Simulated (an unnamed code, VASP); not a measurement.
**ZrO2: VASP beside the unnamed code**

INCAR

```
SYSTEM = ZrO2
ALGO     = Normal         ! electronic algorithm
EDIFF    = 1E-6           ! SCF threshold, eV
ENCUT    = 600            ! plane-wave cutoff, eV
GGA      = PE             ! functional
GGA_COMPAT= .FALSE.      
ISIF     = 2              ! what is computed and relaxed
ISMEAR   = 0              ! smearing method
LASPH    = .TRUE.         ! aspherical terms in the spheres
LCHARG   = .FALSE.        ! write CHGCAR
LREAL    = .FALSE.        ! projectors in reciprocal space
LWAVE    = .FALSE.        ! write WAVECAR
NBANDS   = 60             ! bands
NELM     = 120            ! most SCF steps
PREC     = Accurate       ! precision mode
SIGMA    = 0.05           ! smearing width, eV
```

File KPOINTS:

```
k-points
0
G
  6 6 6
  0 0 0
```

File POSCAR:

```
ZrO2
1.0
    5.3245997712      0.0000000000      0.0000000000
    0.0000000000      5.0981232371      0.0000000000
    0.0000000000      0.0000000000      5.1280635986
Zr O
4 8
Direct
    0.9695242110      0.7343373750      0.7499957193
    0.0304757890      0.2656626250      0.2499957193
    0.4695242110      0.2656626250      0.7499957193
    0.5304757890      0.7343373750      0.2499957193
    0.6356908384      0.9352386864      0.8956550838
    0.3643091616      0.0647613136      0.3956550838
    0.1356908384      0.0647613136      0.8956550838
    0.8643091616      0.9352386864      0.3956550838
    0.7744214144      0.4656128664      0.9983491968
    0.2255785856      0.5343871336      0.4983491968
    0.2744214144      0.5343871336      0.9983491968
    0.7255785856      0.4656128664      0.4983491968
```

Input for the unnamed code:

```yaml
crystal:
  lattice:
    - [5.3245997712, 0.0, 0.0]
    - [0.0, 5.0981232371, 0.0]
    - [0.0, 0.0, 5.1280635986]
  atoms:
    - { symbol: Zr, position: [0.969524211, 0.734337375, 0.7499957193] }
    - { symbol: Zr, position: [0.030475789, 0.265662625, 0.2499957193] }
    - { symbol: Zr, position: [0.469524211, 0.265662625, 0.7499957193] }
    - { symbol: Zr, position: [0.530475789, 0.734337375, 0.2499957193] }
    - { symbol: O, position: [0.6356908384, 0.9352386864, 0.8956550838] }
    - { symbol: O, position: [0.3643091616, 0.0647613136, 0.3956550838] }
    - { symbol: O, position: [0.1356908384, 0.0647613136, 0.8956550838] }
    - { symbol: O, position: [0.8643091616, 0.9352386864, 0.3956550838] }
    - { symbol: O, position: [0.7744214144, 0.4656128664, 0.9983491968] }
    - { symbol: O, position: [0.2255785856, 0.5343871336, 0.4983491968] }
    - { symbol: O, position: [0.2744214144, 0.5343871336, 0.9983491968] }
    - { symbol: O, position: [0.7255785856, 0.4656128664, 0.4983491968] }
basis:
  ecutwfc: 520.0
kpoints:
  mp_grid: { grid: [6, 6, 6] }
hamiltonian:
  xc: pbe
  pseudopotentials: { kind: paw, paw: { folder: soft_1 } }
scf:
  occupations: { method: gaussian, width: 0.05 }
output:
  forces: true
  stress: true
  eigenvalues: true
  write_density: true
  write_potential: true
  elf: true
  volumetric_format: npy
```

Alike in both runs: task single point; functional PBE; k mesh 6 × 6 × 6; occupations gaussian, width 0.05 eV; no spin polarisation.

|  | VASP | unnamed code |
| --- | --- | --- |
| version | VASP 6.6.1 | unnamed code |
| potentials or method | VASP PAW PBE potentials, release 64 (Zr_sv, O) | scalar-relativistic, plane waves, PAW |
| plane-wave cutoff (eV) | 600 | 520 |
| valence electrons in the cell | 96 | 96 |

VASP gave:

```
gap on the k mesh at the Fermi level (eV)                     : 3.86
least direct gap on the mesh (eV)                             : 3.99
pressure (GPa)                                                : 0.1
traceless stress, the component that is largest in VASP (GPa) : 0.08
rms of the force components (eV/Å)                            : 0.009
```

Task: Estimate the unnamed code's values.

Result: gap on the k mesh at the Fermi level (eV): 3.87; least direct gap on the mesh (eV): 4.01; pressure (GPa): 0.0; traceless stress, the component that is largest in VASP (GPa): 0.00; rms of the force components (eV/Å): 0.001.

Atom by atom the forces differ by 0.009 eV/Å (rms over components).

Run times:

|  | VASP | unnamed code |
| --- | --- | --- |
| wall time | not given | 45 s |
| run on | 1 core | 4 threads |
| processor | Intel Xeon 8259CL | Arm Neoverse N1 |
| launch command | `mpirun -np 1 vasp_std > vasp.out` | `dft run input.yaml --threads 4 --pin off --max-ram 8192MiB --backend cpu --events-out ev --progress --plain --runs-dir out` |

Each run was timed once on a shared host, so it is rough. A time includes anything else that the run computed. The unnamed code was a development build. These times show the scale of the cost.
